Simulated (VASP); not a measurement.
# ZrO2 (P4_2/nmc) in VASP: notebook

Runs on ZrO2. Level: PBEsol. Tasks: elastic constants.

All numbers are computed with VASP 6.6.1; they aren't measurements. Logs are shortened: lines on timing, memory, paths and dates and some standing lists are left out, and cuts for length are marked.

### Step 1. The cell of the first run

The structure is tetragonal, space group P4_2/nmc (No. 137). The conventional cell has a = 3.520 Å, b = 3.520 Å, c = 5.019 Å, α = 90.00°, β = 90.00°, γ = 90.00°. Within 2.7 Å of Zr (site symmetry -4m2) lie 8 O at 2.07 to 2.26 Å. O (site symmetry 2mm) has 4 Zr at 2.07 to 2.26 Å and 6 O at 2.51 Å within 2.7 Å.

### Step 2. Elastic constants, PBEsol

INCAR

```
  PREC = Accurate
  ENCUT = 600
  EDIFF = 1E-8
  ISMEAR = 0
  SIGMA = 0.01
  LREAL = False
  LASPH = True
  NELM = 120
  ALGO = Normal
  ISIF = 3
  LWAVE = False
  LCHARG = False
  GGA = PS
  IBRION = 6
  NFREE = 2
  POTIM = 0.015
  NSW = 1
  GGA_COMPAT = False
  KPAR = 4
```

KPOINTS

```
regular mesh
0
Gamma
  6 6 6
```

POSCAR

```
ZrO2
1.0
    3.5196611189      0.0000000000      0.0000000000
    0.0000000000      3.5196611189      0.0000000000
    0.0000000000      0.0000000000      5.0194302003
Zr O
2 4
Direct
    0.0000000000      0.0000000000      0.0000000000
    0.5000000000      0.5000000000      0.5000000000
    0.0000000000      0.5000000000      0.2179523472
    0.0000000000      0.5000000000      0.7179523472
    0.5000000000      0.0000000000      0.2820476528
    0.5000000000      0.0000000000      0.7820476528
```

Potentials or basis: VASP PAW PBE potentials, release 64 (Zr_sv, O).

Started as:

```console
> cat potpaw_PBE.64/Zr_sv/POTCAR potpaw_PBE.64/O/POTCAR > POTCAR
> mpirun -np 4 vasp_std > vasp.out
```

OUTCAR:

```text
PREC = Accurate
   ENCUT = 600
   EDIFF = 1E-8
   ISMEAR = 0
   LREAL = False
   LASPH = True
   NELM = 120
   ISIF = 3
   GGA = PS
   IBRION = 6
   NFREE = 2
   POTIM = 0.015
   NSW = 1

 ion  position               nearest neighbor table
   1  0.000  0.000  0.000-   3 2.07   6 2.07   3 2.07   6 2.07   5 2.26   4 2.26   5 2.26   4 2.26
                             2 3.53   2 3.53   2 3.53   2 3.53   2 3.53   2 3.53   2 3.53   2 3.53
   2  0.500  0.500  0.500-   4 2.07   5 2.07   5 2.07   4 2.07   3 2.26   6 2.26   3 2.26   6 2.26
                             1 3.53   1 3.53   1 3.53   1 3.53   1 3.53   1 3.53   1 3.53   1 3.53
   3  0.000  0.500  0.218-   1 2.07   1 2.07   2 2.26   2 2.26
   4  0.000  0.500  0.718-   2 2.07   2 2.07   1 2.26   1 2.26
   5  0.500  0.000  0.282-   2 2.07   2 2.07   1 2.26   1 2.26
   6  0.500  0.000  0.782-   1 2.07   1 2.07   2 2.26   2 2.26

  LATTYP: Found a simple tetragonal cell.
 ALAT       =     3.5196611189
 C/A-ratio  =     1.4261117848

  Lattice vectors:

 A1 = (   3.5196611189,   0.0000000000,   0.0000000000)
 A2 = (   0.0000000000,   3.5196611189,   0.0000000000)
 A3 = (   0.0000000000,   0.0000000000,   5.0194302003)

Analysis of symmetry for initial positions (statically):
=====================================================================
 Subroutine PRICEL returns:
 Original cell was already a primitive cell.

 Routine SETGRP: Setting up the symmetry group for a
 simple tetragonal supercell.

 Subroutine GETGRP returns: Found 16 space group operations
 (whereof  8 operations were pure point group operations)
 out of a pool of 16 trial point group operations.

The static configuration has the point symmetry D_2d.
 The point group associated with its full space group is D_4h.

Analysis of symmetry for dynamics (positions and initial velocities):
=====================================================================
 Subroutine PRICEL returns:
 Original cell was already a primitive cell.

 Routine SETGRP: Setting up the symmetry group for a
 simple tetragonal supercell.

 Subroutine GETGRP returns: Found 16 space group operations
 (whereof  8 operations were pure point group operations)
 out of a pool of 16 trial point group operations.

The dynamic configuration has the point symmetry D_2d.
 The point group associated with its full space group is D_4h.

 Subroutine INISYM returns: Found 16 space group operations
 (whereof  8 operations are pure point group operations),
 and found     1 'primitive' translations

----------------------------------------------------------------------------------------

                                     Primitive cell

  volume of cell :      62.1808

  direct lattice vectors                    reciprocal lattice vectors
     3.519661119  0.000000000  0.000000000     0.284118262  0.000000000  0.000000000
     0.000000000  3.519661119  0.000000000     0.000000000  0.284118262  0.000000000
     0.000000000  0.000000000  5.019430200     0.000000000  0.000000000  0.199225801

  length of vectors
     3.519661119  3.519661119  5.019430200     0.284118262  0.284118262  0.199225801

  position of ions in fractional coordinates (direct lattice)
     0.000000000  0.000000000  0.000000000
     0.500000000  0.500000000  0.500000000
     0.000000000  0.500000000  0.217952347
     0.000000000  0.500000000  0.717952347
     0.500000000  0.000000000  0.282047653
     0.500000000  0.000000000  0.782047653

  ion indices of the primitive-cell ions
   primitive index   ion index
                 1           1
                 2           2
[... 132 lines left out ...]
  -------------------------------------------------------------------------------------
  Total        5.9810866      5.9810866      5.9519349      0.0000000      0.0000000      0.0000000
  in kB      154.1113238    154.1113238    153.3601896      0.0000000      0.0000000      0.0000000
  external PRESSURE =     153.8609458 kB  Pullay stress =       0.0000000 kB
[... 101 lines left out ...]
  FREE ENERGIE OF THE ION-ELECTRON SYSTEM (eV)
  ---------------------------------------------------
  free  energy   TOTEN  =       -59.6654984723 eV

  energy  without entropy=      -59.6654984723  energy(sigma->0) =      -59.66549847

[... ionic steps 4 to 20 ...]

--------------------------------------- Ionic step       21  -------------------------------------------

 number of electron      47.9999999 magnetization

------------------------ aborting loop because EDIFF is reached ----------------------------------------
[... 75 lines left out ...]
--------------------------------------- Ionic step       23  -------------------------------------------

 number of electron      48.0000002 magnetization

 Free energy of the ion-electron system (eV)
  ---------------------------------------------------
  ext. energy  EPLUGINS =         0.00000000
  ---------------------------------------------------
  free energy    TOTEN  =       -59.77758349 eV

  energy without entropy =      -59.77758349  energy(sigma->0) =      -59.77758349

 E-fermi :   7.4297     XC(G=0): -12.3706

 val. band max:        7.3171050467   @ k =   0.5000   0.5000   0.5000
 cond. band min:      11.2558577709   @ k =   0.0000   0.0000   0.0000
 fundamental gap:      3.9387527242
 Fermi energy:         7.4296607989

 k-point     1 :       0.0000    0.0000    0.0000
  band No.  band energies     occupation
      1     -39.8479      2.00000
      2     -39.7548      2.00000
      3     -18.7232      2.00000
      4     -17.9698      2.00000
      5     -17.9671      2.00000
      6     -17.7537      2.00000
[... 733 lines left out ...]
     27      12.2461      0.00000
     28      12.2685      0.00000

 [... further k-points ...]

------------------------ aborting loop because EDIFF is reached ----------------------------------------

  FORCE on cell =-STRESS in cart. coord.  units (eV):
  Direction    XX          YY          ZZ          XY          YZ          ZX
  --------------------------------------------------------------------------------------
  -------------------------------------------------------------------------------------
  Total        5.8648779      6.1795714      6.0469484      0.0000000      0.0000000      0.0000000
  in kB      151.1170389    159.2255717    155.8083477      0.0000000      0.0000000      0.0000000
  external PRESSURE =     155.3836528 kB  Pullay stress =       0.0000000 kB
[... 21 lines left out ...]
  FREE ENERGIE OF THE ION-ELECTRON SYSTEM (eV)
  ---------------------------------------------------
  free  energy   TOTEN  =       -59.7775834894 eV

  energy  without entropy=      -59.7775834894  energy(sigma->0) =      -59.77758349

 INTERNAL STRAIN TENSORS FROM STRAINED CELLS
 ============================================

 INTERNAL STRAIN TENSOR FOR ION    1 for displacements in x,y,z  (eV/Angst):
          X           Y           Z          XY          YZ          ZX
  --------------------------------------------------------------------------------
  x     0.00000     0.00000    -0.00000     0.00000     0.00000    -8.98166
  y     0.00000     0.00000     0.00000     0.00000     8.97638     0.00000
  z   -13.03784    13.03701    -0.00000    -0.00050     0.00065    -0.00096

 INTERNAL STRAIN TENSORS FROM DISPLACED ATOMS
 ============================================

 INTERNAL STRAIN TENSOR FOR ION    1 for displacements in x,y,z  (eV/Angst):
          X           Y           Z          XY          YZ          ZX
  --------------------------------------------------------------------------------
  x     0.00000     0.00000     0.00000     0.00000     0.00000    -8.97430
  y     0.00000     0.00000     0.00000     0.00000     8.97430     0.00000
  z   -13.00682    13.00682     0.00000     0.00000     0.00000     0.00000

 INTERNAL STRAIN TENSOR FOR ION    6 for displacements in x,y,z  (eV/Angst):
          X           Y           Z          XY          YZ          ZX
  --------------------------------------------------------------------------------
  x     0.00000     0.00000     0.00000     0.00000     0.00000    11.97672
  y     0.00000     0.00000     0.00000     0.00000    -7.56744     0.00000
  z    12.93124    -7.95796     5.99097     0.00000     0.00000     0.00000

 Eigenvectors and eigenvalues of the dynamical matrix
 ----------------------------------------------------

   1 f  =   21.159188 THz   132.947100 2PiTHz  705.794547 cm-1    87.507332 meV
             X         Y         Z           dx          dy          dz
      0.000000  0.000000  0.000000     0.000000    0.000000   -0.000000
      1.759831  1.759831  2.509715    -0.000000   -0.000000    0.000000
      0.000000  1.759831  1.093997    -0.000000   -0.000000   -0.500000
      0.000000  1.759831  3.603712     0.000000    0.000000    0.500000
      1.759831  0.000000  1.415719     0.000000    0.000000   -0.500000
      1.759831  0.000000  3.925434    -0.000000   -0.000000    0.500000
[... 145 lines left out ...]
  18 f/i=    0.001328 THz     0.008346 2PiTHz    0.044305 cm-1     0.005493 meV
             X         Y         Z           dx          dy          dz
      0.000000  0.000000  0.000000    -0.390689    0.466375   -0.000000
      1.759831  1.759831  2.509715    -0.390689    0.466375   -0.000000
      0.000000  1.759831  1.093997    -0.163597    0.195369   -0.000000
      0.000000  1.759831  3.603712    -0.163663    0.195290   -0.000000
      1.759831  0.000000  1.415719    -0.163597    0.195369   -0.000000
      1.759831  0.000000  3.925434    -0.163663    0.195290   -0.000000

--------------------------------------------------------------------------------------------------------

 ELASTIC MODULI CONTR FROM IONIC RELAXATION (kBar)
 Direction    XX          YY          ZZ          XY          YZ          ZX
 --------------------------------------------------------------------------------
 XX        -783.9203    375.8948   -491.5207      0.0000     -0.0000      0.0000
 YY         375.8948   -783.9203   -491.5207      0.0000      0.0000     -0.0000
 ZZ        -491.5207   -491.5207  -1184.2034      0.0000      0.0000     -0.0000
 XY           0.0000      0.0000      0.0000      0.0000      0.0000      0.0000
 YZ          -0.0000      0.0000      0.0000      0.0000   -620.5360     -0.0000
 ZX           0.0000     -0.0000     -0.0000      0.0000     -0.0000   -620.5359
 --------------------------------------------------------------------------------

 TOTAL ELASTIC MODULI (kBar)
 Direction    XX          YY          ZZ          XY          YZ          ZX
 --------------------------------------------------------------------------------
 XX        4447.2918   2711.5122   1044.4864      0.0000     -0.0000      0.0000
 YY        2711.5122   4447.2918   1044.4864      0.0000      0.0000     -0.0000
 ZZ        1044.4864   1044.4864   4420.9988      0.0000      0.0000     -0.0000
 XY           0.0000      0.0000      0.0000   2057.4267      0.0000      0.0000
 YZ          -0.0000      0.0000      0.0000      0.0000    664.9912     -0.0000
 ZX           0.0000     -0.0000     -0.0000      0.0000     -0.0000    664.9913
 --------------------------------------------------------------------------------
```

Wall time 9.7 min (4 MPI ranks of Intel Xeon Platinum 8488C (Sapphire Rapids), shared host); peak memory 0.38 GiB.

Results:

| Property | Result |
| --- | --- |
| Voigt bulk modulus | 270 GPa |
| Highest phonon frequency at Γ, LO-TO splitting left out | 706 cm⁻¹ |

Phonon frequencies in cm⁻¹ (negative: imaginary):
| q point | frequencies |
| --- | --- |
| (0.000, 0.000, 0.000) | 0 0 0 160 160 212 212 230 351 355 453 453 517 517 626 675 675 706 |

Elastic tensor in Voigt notation (GPa, in the Cartesian axes of the cell as first typed):
```
460 287 120   0   0   0
287 460 120   0   0   0
120 120 457   0   0   0
  0   0   0  66   0   0
  0   0   0   0  66   0
  0   0   0   0   0 206
```

Clamped-ion elastic tensor (GPa):
```
539 249 169   0   0   0
249 539 169   0   0   0
169 169 576   0   0   0
  0   0   0 129   0   0
  0   0   0   0 129   0
  0   0   0   0   0 206
```

Pressure term: the cell is under a pressure of 15.4 GPa, the mean of the first three numbers on OUTCAR's first "in kB" line. With IBRION = 6, VASP's tables follow a convention in which the nine constants of the upper-left block (C11, C12, …, C33) lack the cell's pressure, while stability, moduli and sound speeds follow from the slopes of stress against strain, which include it. So 15.4 GPa was added to those nine, and the others, such as C44, are unchanged. That makes C11 460 GPa in place of 445, and the Voigt bulk modulus 270 GPa in place of 255. The table in the OUTCAR excerpt is as VASP printed it.

Caveat: the cell is under stress, which shifts elastic constants; the PAW data sets were made with another functional, which shifts forces and pressure a little.

(Part 1 of 2 ends here.)
